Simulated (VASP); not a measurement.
Ca2Ta:

```
CELL_PARAMETERS angstrom
0.00000 4.19351 4.19351
4.19351 0.00000 4.19351
4.19351 4.19351 0.00000
ATOMIC_POSITIONS crystal
Ca 0.62500 0.62500 0.62500
Ca 0.12500 0.62500 0.62500
Ca 0.62500 0.62500 0.12500
Ca 0.62500 0.12500 0.62500
Ta 0.00000 0.00000 0.00000
Ta 0.25000 0.25000 0.25000
```

```yaml
Program: VASP 6.6.1
Task: relaxation of cell and atoms
Functional: PBE
Potentials_or_basis: VASP PAW PBE potentials, release 64 (Ca_sv, Ta_pv)
Cutoff: 600 eV
k_mesh: 4 × 4 × 4
Occupations: gaussian, width 0.1 eV
Spin: no spin polarisation
```

At the start: pressure 4.8 GPa; volume 24.58 Å³/atom.

Q: How do energy, volume and symmetry change on relaxing?

A: Over 3 steps the energy falls by 40.5 meV/atom and the volume is 27.50 Å³/atom (+11.9 %); space group Fd-3m (No. 227, to 0.1 Å) before and after.

Step by step:
```tsv
step	energy change (eV)	largest force (eV/Å)	pressure (GPa)	volume (Å³)
1	0.0000	0.0000	4.83	147.49
2	-0.2423	0.0000	0.24	163.87
3	-0.2432	0.0000	-0.01	165.01
```

Final structure:
```yaml
crystal:
  lattice:
    - [0.00000, 4.35338, 4.35338]
    - [4.35338, 0.00000, 4.35338]
    - [4.35338, 4.35338, 0.00000]
  atoms:
    - { symbol: Ca, position: [0.62500, 0.62500, 0.62500] }
    - { symbol: Ca, position: [0.12500, 0.62500, 0.62500] }
    - { symbol: Ca, position: [0.62500, 0.62500, 0.12500] }
    - { symbol: Ca, position: [0.62500, 0.12500, 0.62500] }
    - { symbol: Ta, position: [0.00000, 0.00000, 0.00000] }
    - { symbol: Ta, position: [0.25000, 0.25000, 0.25000] }
```

The PBE cell relaxation behind this (6 atoms in its input) took 3.7 min of wall time on one MPI rank of Intel Xeon 6975P-C (Granite Rapids). Command: `mpirun -np 1 vasp_std > vasp.out`. The host was shared with other jobs, which can slow a run.
